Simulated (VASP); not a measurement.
Wanted: the native input for a VASP 6.6.1 run.

```yaml
Task: single point
Functional: PBEsol
Potentials_or_basis: VASP PAW PBE potentials, release 64 (Mg, Se)
Cutoff: 600 eV
k_mesh: 8 × 8 × 8
Occupations: gaussian, width 0.02 eV
Spin: no spin polarisation
Dipole_correction: no
Further_INCAR_settings: ALGO = Normal; EDIFF = 1e-06; NBANDS = 11
```

The structure of MgSe lies in POSCAR:

```
MgSe
1.0
    0.0000000000      2.9684991963      2.9684991963
    2.9684991963      0.0000000000      2.9684991963
    2.9684991963      2.9684991963      0.0000000000
Mg Se
1 1
Direct
    0.0000000000      0.0000000000      0.0000000000
    0.2500000000      0.2500000000      0.2500000000
```

One way to write it, as run:

INCAR

```
PREC = Accurate
ENCUT = 600
EDIFF = 1E-6
ISMEAR = 0
SIGMA = 0.02
LREAL = F
LASPH = T
NELM = 120
ALGO = Normal
ISIF = 2
LWAVE = F
LCHARG = F
GGA = PS
NBANDS = 11
GGA_COMPAT = F
```

KPOINTS

```
Automatic mesh
0
Gamma
  8 8 8
```

Potentials or basis: VASP PAW PBE potentials, release 64 (Mg, Se).

Launch:

```sh
$ cat potpaw_PBE.64/Mg/POTCAR potpaw_PBE.64/Se/POTCAR > POTCAR
$ mpirun -np 1 vasp_std > vasp.out
```

Results of the run:

```yaml
Pressure: 0.0 GPa
Band_gap_on_the_k_mesh: 2.52 eV
```

Caveat: the PAW data sets were made with another functional, which shifts forces and pressure a little.

Wall time 13 s on 1 thread of AMD EPYC 9R45 96-Core Processor (Zen 5), on a shared host, peak memory 0.18 GiB.
